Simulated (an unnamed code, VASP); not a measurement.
**One calculation of Ga2AsP, two programs**

```
P Ga As
1.0
     4.01840    0.00000    0.00000
     0.00000    4.01840    0.00000
     0.00000    0.00000   11.34309
P Ga As
2 4 2
Direct
  0.50000 0.00000 0.12036
  0.00000 0.50000 0.87964
  0.50000 0.50000 0.00000
  0.00000 0.00000 0.75936
  0.50000 0.50000 0.50000
  0.00000 0.00000 0.24064
  0.50000 0.00000 0.62961
  0.00000 0.50000 0.37039
```

Alike in both runs: task single point; functional PBE; k mesh 6 × 6 × 2; no spin polarisation.

```csv
,VASP,unnamed code
version,VASP 6.6.1,unnamed code
potentials or method,"VASP PAW PBE potentials, release 64 (P, Ga_d, As)","plane waves, PAW"
plane-wave cutoff (eV),520,420
occupations,"gaussian, width 0.01 eV",fixed
valence electrons in the cell,72,92
```

```tsv
	VASP	unnamed code	unnamed code less VASP
gap on the k mesh at the Fermi level (eV)	0.58	0.58	+0.001
pressure (GPa)	-1.8	-1.9	-0.09
```

VASP's potentials hold 72 valence electrons a cell and the unnamed code's 92, so a difference there can come from the potentials and not from the codes.

Cost of the runs:

- unnamed code: 11 s of wall time on 2 threads of an Arm Neoverse V1, started by `dft run input.yaml --threads 2 --pin off --max-ram 3686MiB --backend cpu --events-out ev --progress --plain --runs-dir out`.

Each run was timed once on a shared host, so it is rough. A time includes anything else that the run computed. The unnamed code was a development build. These times show the scale of the cost.
